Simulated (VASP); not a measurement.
# Ti (Cmcm) in VASP: further runs

Ti is run at these levels: r2SCAN; tasks: single point.

Program: VASP 6.6.1. These are calculated values, not measurements. Logs are shortened: lines on timing, memory, paths and dates and some standing lists are left out, and cuts for length are marked.

## 1. The cell of the first run

It takes space group Cmcm (No. 63, orthorhombic). Conventional cell: a = 2.774 Å, b = 5.084 Å, c = 4.638 Å, α = 90.00°, β = 90.00°, γ = 90.00°. Within 3.7 Å of Ti (site symmetry m2m) lie 12 Ti at 2.77 to 2.90 Å.

## 2. Single point, r2SCAN (normal strain along x -0.0550, normal strain along z +0.0000)

File POSCAR:

```
Ti
1.0
    2.7736581226      0.0000000000      0.0000000000
   -1.3868290613      2.5418607360      0.0000000000
    0.0000000000      0.0000000000      4.6384185731
Ti
2
Direct
    0.3333333333      0.6666666667      0.2500000000
    0.6666666667      0.3333333333      0.7500000000
```

File INCAR.step1:

```
  PREC = Accurate
  ENCUT = 520
  ISMEAR = 1
  SIGMA = 0.05
  LREAL = False
  LASPH = True
  NELM = 60
  NBANDS = 19
  GGA = PE
  ALGO = Normal
  EDIFF = 1E-4
  LWAVE = True
  LCHARG = False
```

File INCAR.step2:

```
  PREC = Accurate
  ENCUT = 520
  EDIFF = 1E-6
  ISMEAR = 1
  SIGMA = 0.05
  LREAL = False
  LASPH = True
  NELM = 60
  ALGO = Normal
  ISIF = 2
  LWAVE = False
  LCHARG = False
  METAGGA = R2SCAN
  LMIXTAU = True
  NBANDS = 19
  ISTART = 1
```

File KPOINTS:

```
Automatic mesh
0
Gamma
  18 18 10
```

Potentials or basis: VASP PAW PBE potentials, release 64 (Ti_sv).

Run with:

```console
$ cat potpaw_PBE.64/Ti_sv/POTCAR > POTCAR
$ cp INCAR.step1 INCAR
$ mpirun -np 1 vasp_std > vasp.out
$ cp INCAR.step2 INCAR
$ mpirun -np 1 vasp_std > vasp.out
```

OUTCAR:

```text
PREC = Accurate
   ENCUT = 520
   EDIFF = 1E-6
   ISMEAR = 1
   LREAL = False
   LASPH = True
   NELM = 60
   ISIF = 2
   METAGGA = R2SCAN
   ISTART = 1

 ion  position               nearest neighbor table
   1  0.333  0.667  0.250-   2 2.83   2 2.83   2 2.83   2 2.83   2 2.87   2 2.87
   2  0.667  0.333  0.750-   1 2.83   1 2.83   1 2.83   1 2.83   1 2.87   1 2.87

  LATTYP: Found a base centered orthorhombic cell.
 ALAT       =     2.7736581226
 B/A-ratio  =     1.8328579974
 C/A-ratio  =     1.6723108502

  Lattice vectors:

 A1 = (   1.3868290613,  -2.5418607360,   0.0000000000)
 A2 = (   1.3868290613,   2.5418607360,   0.0000000000)
 A3 = (   0.0000000000,   0.0000000000,   4.6384185731)

Analysis of symmetry for initial positions (statically):
=====================================================================
 Subroutine PRICEL returns:
 Original cell was already a primitive cell.

 Routine SETGRP: Setting up the symmetry group for a
 base centered orthorhombic supercell.

 Subroutine GETGRP returns: Found  8 space group operations
 (whereof  4 operations were pure point group operations)
 out of a pool of  8 trial point group operations.

The static configuration has the point symmetry C_2h.
 The point group associated with its full space group is D_2h.

Analysis of symmetry for dynamics (positions and initial velocities):
=====================================================================
 Subroutine PRICEL returns:
 Original cell was already a primitive cell.

 Routine SETGRP: Setting up the symmetry group for a
 base centered orthorhombic supercell.

 Subroutine GETGRP returns: Found  8 space group operations
 (whereof  4 operations were pure point group operations)
 out of a pool of  8 trial point group operations.

The dynamic configuration has the point symmetry C_2h.
 The point group associated with its full space group is D_2h.

 Subroutine INISYM returns: Found  8 space group operations
 (whereof  4 operations are pure point group operations),
 and found     1 'primitive' translations

----------------------------------------------------------------------------------------

                                     Primitive cell

  volume of cell :      32.7020

  direct lattice vectors                    reciprocal lattice vectors
[... 77 lines left out ...]
 SYSTEM =  unknown system
   PREC   = accura    normal or accurate (medium, high low for compatibility)
   ISTART =      1    job   : 0-new  1-cont  2-samecut
   ICHARG =      0    charge: 1-file 2-atom 10-const
   ISPIN  =      1    spin polarized calculation?
   LNONCOLLINEAR =      F non collinear calculations
   LSORBIT =      F    spin-orbit coupling
   LASPH  =      T    aspherical Exc in radial PAW
   ENCUT  =  520.0 eV  38.22 Ry    6.18 a.u.   5.16  5.38  8.62*2*pi/ulx,y,z
   NELM   =     60;   NELMIN=  2; NELMDL=  0     # of ELM steps
   EDIFF  = 0.1E-05   stopping-criterion for ELM
   LREAL  =      F    real-space projection
   EDIFFG = 0.1E-04   stopping-criterion for IOM
   NSW    =      0    number of steps for IOM
   IBRION =     -1    ionic relax: 0-MD 1-quasi-New 2-CG
   NFREE  =      0    steps in history (QN), initial steepest desc. (CG)
   ISIF   =      2    stress and relaxation
   ISYM   =      2    0-nonsym 1-usesym 2-fastsym
   POTIM  = 0.5000    time-step for ionic-motion
   TEBEG  =    0.0;   TEEND  =   0.0 temperature during run
   PSTRESS=    0.0 pullay stress
   NELECT =      24.0000    total number of electrons
   NUPDOWN=      -1.0000    fix difference up-down
   EMIN   =  10.00;   EMAX   =-10.00  energy-range for DOS
   EFERMI =   0.00;   METHOD = LEGACY
   ISMEAR =     1;   SIGMA  =   0.05  broadening in eV -4-tet -1-fermi 0-gaus
   EFERMI_NEDOS =   21; number of points for ismear=-14 and -15
   IALGO  =     38    algorithm
   IMIX   =      4    mixing-type and parameters
     AMIX     =   0.40;   BMIX     =  1.00
     AMIX_MAG =   1.60;   BMIX_MAG =  1.00
  volume/ion in A,a.u.               =      16.35       110.34
  Fermi-wavevector in a.u.,A,eV,Ry     =   1.476682  2.790525 29.668732  2.180590
  Thomas-Fermi vector in A             =   2.591179
   LORBIT       =      0    0 simple, 1 ext, 2 COOP (PROOUT), +10 PAW based schemes
   METAGGA = R2SCAN    functional components
   LHFCALC =     F    Hartree Fock is set to
   AEXX    =    0.0000 exact exchange contribution
   IVDW    =     0    specifies the selected vdW correction
   LEPSILON=     F    determine dielectric tensor
   LRPA    =     F    only Hartree local field effects (RPA)
 non-spin polarized calculation
 Methfessel and Paxton  Order N= 1 SIGMA  =   0.05
  energy-cutoff  :      520.00
  volume of cell :       32.70
 maximum number of plane-waves:       900
 NGX is ok and might be reduce to    24

 number of electron      24.0000006 magnetization

 Free energy of the ion-electron system (eV)
  ---------------------------------------------------
  ext. energy  EPLUGINS =         0.00000000
  ---------------------------------------------------
  free energy    TOTEN  =       -25.81735259 eV

  energy without entropy =      -25.81734935  energy(sigma->0) =      -25.81735151

 E-fermi :   9.0495     XC(G=0): -12.7084

 val. band max:        9.0470801850   @ k =   0.5000   0.2222   0.4000
 cond. band min:       9.0523677348   @ k =   0.2222   0.2222   0.4000
 fundamental gap:      0.0052875498
 Fermi energy:         9.0495350912

 k-point     1 :       0.0000    0.0000    0.0000
  band No.  band energies     occupation
      1     -50.0616      2.00000
      2     -49.8951      2.00000
      3     -25.6774      2.00000
      4     -24.9036      2.00000
      5     -24.8399      2.00000
      6     -24.8273      2.00000
[... 505 lines left out ...]
      6     -24.9797      2.00000
[... 11 lines left out ...]
     18      11.6913      0.00000
     19      12.9486      0.00000

 [... further k-points ...]
[... 5 lines left out ...]
  --------------------------------------------------------------------------------------
  -------------------------------------------------------------------------------------
  Total        2.8999583      0.8428210      1.0704227      0.0000000     -0.0000000      0.0000000
  in kB      142.0782864     41.2925131     52.4434526      0.0000000     -0.0000000      0.0000000
  external PRESSURE =      78.6047507 kB  Pullay stress =       0.0000000 kB

 VOLUME and BASIS-vectors are now :
 -----------------------------------------------------------------------------
  energy-cutoff  :      520.00
  volume of cell :       32.70
      direct lattice vectors                 reciprocal lattice vectors
     2.773658123  0.000000000  0.000000000     0.360534700  0.196706292  0.000000000
    -1.386829061  2.541860736  0.000000000     0.000000000  0.393412584  0.000000000
     0.000000000  0.000000000  4.638418573     0.000000000  0.000000000  0.215590720

 POSITION                                       TOTAL-FORCE (eV/Angst)
 -----------------------------------------------------------------------------------
     -0.00000      1.69457      1.15960        -0.000000      0.158647      0.000000
      1.38683      0.84729      3.47881         0.000000     -0.158647      0.000000
 -----------------------------------------------------------------------------------
    total drift:                               -0.000000      0.000000     -0.000000

  FREE ENERGIE OF THE ION-ELECTRON SYSTEM (eV)
  ---------------------------------------------------
  free  energy   TOTEN  =       -25.8173525869 eV

  energy  without entropy=      -25.8173493529  energy(sigma->0) =      -25.81735151
```

OUTCAR.step1:

```text
PREC = Accurate
   ENCUT = 520
   ISMEAR = 1
   LREAL = False
   LASPH = True
[... 754 lines left out ...]
     -0.00000      1.69457      1.15960         0.000000      0.121391      0.000000
      1.38683      0.84729      3.47881         0.000000     -0.121391     -0.000000
 -----------------------------------------------------------------------------------
    total drift:                               -0.000000      0.000000     -0.000000

  FREE ENERGIE OF THE ION-ELECTRON SYSTEM (eV)
  ---------------------------------------------------
  free  energy   TOTEN  =       -15.5967352751 eV

  energy  without entropy=      -15.5966977138  energy(sigma->0) =      -15.59672275
```

OSZICAR.step1:

```text
N       E                     dE             d eps       ncg     rms          rms(c)
DAV:   1     0.262535280757E+03    0.26254E+03   -0.13075E+04 20796   0.160E+03
DAV:   2     0.129409688886E+02   -0.24959E+03   -0.24549E+03 21349   0.441E+02
DAV:   3    -0.161872684906E+02   -0.29128E+02   -0.28758E+02 38295   0.124E+02
DAV:   4    -0.173990792810E+02   -0.12118E+01   -0.12100E+01 23984   0.261E+01
DAV:   5    -0.174524592606E+02   -0.53380E-01   -0.53375E-01 30321   0.403E+00    0.126E+01
DAV:   6    -0.155853169763E+02    0.18671E+01   -0.65184E+00 24109   0.263E+01    0.335E+00
DAV:   7    -0.155718857499E+02    0.13431E-01   -0.72619E-01 31382   0.649E+00    0.212E+00
DAV:   8    -0.156047145400E+02   -0.32829E-01   -0.21843E-01 22703   0.532E+00    0.754E-01
DAV:   9    -0.155962242609E+02    0.84903E-02   -0.46815E-02 23273   0.226E+00    0.799E-02
DAV:  10    -0.155967125920E+02   -0.48833E-03   -0.37404E-03 29224   0.372E-01    0.762E-02
DAV:  11    -0.155967352751E+02   -0.22683E-04   -0.96077E-05 14939   0.823E-02
   1 F= -.15596735E+02 E0= -.15596723E+02  d E =-.375613E-04
```

Wall time 40 min (1 thread of AMD EPYC 7R43 (Zen 3), shared host); peak memory 0.34 GiB.

What came out:

```yaml
Free_energy: -25.8174 eV
Pressure: 7.9 GPa
Largest_force: 0.159 eV/Å
Band_gap_on_the_k_mesh: zero (bands 12 and 13 overlap by 1.04 eV)
```

Forces on the atoms (eV/Å):
```
Ti   0.000  0.159  0.000
Ti   0.000 -0.159  0.000
```

Stress tensor (GPa, compression positive):
```
14.21  0.00  0.00
 0.00  4.13  0.00
 0.00  0.00  5.24
```

Levels at points of the mesh, in eV from the Fermi level:
```tsv
k point	band 8	band 9	band 10	band 11	band 12	band 13	band 14	band 15	band 16	band 17
(0.00, 0.00, 0.00)	-33.78	-6.73	-3.01	0.48	0.55	0.83	1.14	1.35	1.83	1.99
(0.50, 0.00, 0.00)	-33.95	-2.53	-2.47	-2.15	-0.49	0.47	0.83	1.39	3.92	4.03
(0.00, 0.50, 0.00)	-33.86	-2.61	-2.40	-2.14	-0.93	0.57	1.00	1.10	3.86	4.09
(0.00, 0.00, 0.50)	-33.84	-4.78	-4.78	-0.06	-0.06	0.54	0.54	1.25	1.25	3.17
(0.50, 0.00, 0.50)	-34.04	-2.83	-2.83	-0.98	-0.98	1.62	1.62	2.01	2.01	4.00
(0.00, 0.50, 0.50)	-33.95	-2.87	-2.87	-1.04	-1.04	1.17	1.17	2.36	2.36	4.00
```

Caveat: the cell differs from its parent crystal (normal strain along x -0.0550, normal strain along z +0.0000); the stress differs along the axes, from 4 to 14 GPa; the PAW data sets were made with another functional, which shifts forces and pressure a little.

## 3. Single point, r2SCAN (normal strain along x -0.0550, normal strain along z -0.0350)

POSCAR, as its differences from that of step 2:

```diff
@@ -4,3 +4,3 @@
    -1.3868290613      2.5418607360      0.0000000000
-    0.0000000000      0.0000000000      4.6384185731
+    0.0000000000      0.0000000000      4.4760739230
 Ti
```

File INCAR.step1:

```
SYSTEM = Ti
ALGO = Normal
EDIFF = 1E-4
ENCUT = 520
GGA = PE
ISMEAR = 1
LASPH = .True.
LCHARG = .False.
LREAL = .False.
LWAVE = .True.
NBANDS = 19
NELM = 100
PREC = Accurate
SIGMA = 0.05
```

File INCAR.step2:

```
SYSTEM = Ti
ALGO = Normal
EDIFF = 1E-6
ENCUT = 520
ISIF = 2
ISMEAR = 1
ISTART = 1
LASPH = .True.
LCHARG = .False.
LMIXTAU = .True.
LREAL = .False.
LWAVE = .False.
METAGGA = R2SCAN
NBANDS = 19
NELM = 100
PREC = Accurate
SIGMA = 0.05
```

File KPOINTS:

```
k-points
0
Gamma
  18 18 10
  0 0 0
```

Potentials or basis: VASP PAW PBE potentials, release 64 (Ti_sv).

Run with:

```console
$ cat potpaw_PBE.64/Ti_sv/POTCAR > POTCAR
$ cp INCAR.step1 INCAR
$ mpirun -np 1 vasp_std > vasp.out
$ cp INCAR.step2 INCAR
$ mpirun -np 1 vasp_std > vasp.out
```

Wall time 6.4 min (1 thread of Intel Xeon 6975P-C (Granite Rapids), shared host); peak memory 0.37 GiB.

Results (log left out):

```
Free energy            : -25.7508 eV
Pressure               : 13.2 GPa
Largest force          : 0.188 eV/Å
Band gap on the k mesh : zero (bands 12 and 13 overlap by 1.38 eV)
```

Forces in eV/Å, atoms in the order of the input:
```
Ti   0.000  0.188  0.000
Ti   0.000 -0.188  0.000
```

Stress tensor (GPa, compression positive):
```
18.04  0.00  0.00
 0.00  7.88  0.00
 0.00  0.00 13.73
```

Levels at points of the mesh, in eV from the Fermi level:
| k point | band 10 | band 11 | band 12 | band 13 | band 14 | band 15 |
| --- | --- | --- | --- | --- | --- | --- |
| (0.00, 0.00, 0.00) | -3.12 | 0.50 | 0.99 | 1.09 | 1.22 | 1.32 |
| (0.50, 0.00, 0.00) | -2.62 | -2.21 | -0.59 | 0.36 | 0.94 | 1.60 |
| (0.00, 0.50, 0.00) | -2.55 | -2.19 | -1.04 | 0.76 | 0.90 | 1.20 |
| (0.00, 0.00, 0.50) | -4.71 | 0.10 | 0.10 | 0.44 | 0.44 | 1.15 |
| (0.50, 0.00, 0.50) | -2.94 | -0.96 | -0.96 | 1.69 | 1.69 | 1.96 |
| (0.00, 0.50, 0.50) | -2.98 | -1.01 | -1.01 | 1.25 | 1.25 | 2.31 |

Caveat: the cell differs from its parent crystal (normal strain along x -0.0550, normal strain along z -0.0350); the stress differs along the axes, from 8 to 18 GPa; the PAW data sets were made with another functional, which shifts forces and pressure a little.
